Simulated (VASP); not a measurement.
Write the native input for VASP 6.6.1 that does the following.

```yaml
Task: single point
Functional: LDA
Potentials_or_basis: VASP PAW LDA potentials, release 64 (Pt, Rh_pv, Fe)
Cutoff: 520 eV
k_mesh: 5 × 5 × 3
Occupations: gaussian, width 0.0112 eV
Spin: no spin polarisation
Dipole_correction: no
Further_INCAR_settings: ALGO = Normal; EDIFF = 1e-06; NBANDS = 42
```

The structure of FePtRh lies in POSCAR:

```
FePtRh
1.0
    3.6673928004      0.0000000000      0.0000000000
    0.0000000000      3.6673928004      0.0000000000
    0.0000000000      0.0000000000      5.9864334843
Pt Rh Fe
2 2 2
Direct
    0.0000000000      0.0000000000      0.0000000000
    0.5000000000      0.5000000000      0.0000000000
    0.0000000000      0.5000000000      0.6629590346
    0.5000000000      0.0000000000      0.3370409654
    0.0000000000      0.5000000000      0.2950106063
    0.5000000000      0.0000000000      0.7049893937
```

The input as run:

INCAR

```
SYSTEM = FePtRh
PREC = Accurate
ENCUT = 520
EDIFF = 1E-6
ISMEAR = 0
SIGMA = 0.0112
LREAL = .False.
LASPH = .True.
NELM = 80
ALGO = Normal
ISIF = 2
LWAVE = .False.
LCHARG = .True.
LELF = .True.
LVHAR = .True.
NBANDS = 42
```

KPOINTS

```
regular mesh
0
Gamma
  5 5 3
  0 0 0
```

Potentials or basis: VASP PAW LDA potentials, release 64 (Pt, Rh_pv, Fe).

Command:

```bash
$ cat potpaw_LDA.64/Pt/POTCAR potpaw_LDA.64/Rh_pv/POTCAR potpaw_LDA.64/Fe/POTCAR > POTCAR
$ mpirun -np 1 vasp_std > vasp.out
```

It gave:

- Pressure: 0.6 GPa
- Largest force: 0.076 eV/Å
- Band gap on the k mesh: zero (bands 33 and 34 overlap by 0.88 eV)

Caveat: spin-orbit coupling is left out, which moves the levels of the heavy elements; the run has no spin polarisation.

Run time: 88 s on 1 thread of Intel Xeon 8259CL (shared host), peak memory 0.18 GiB.
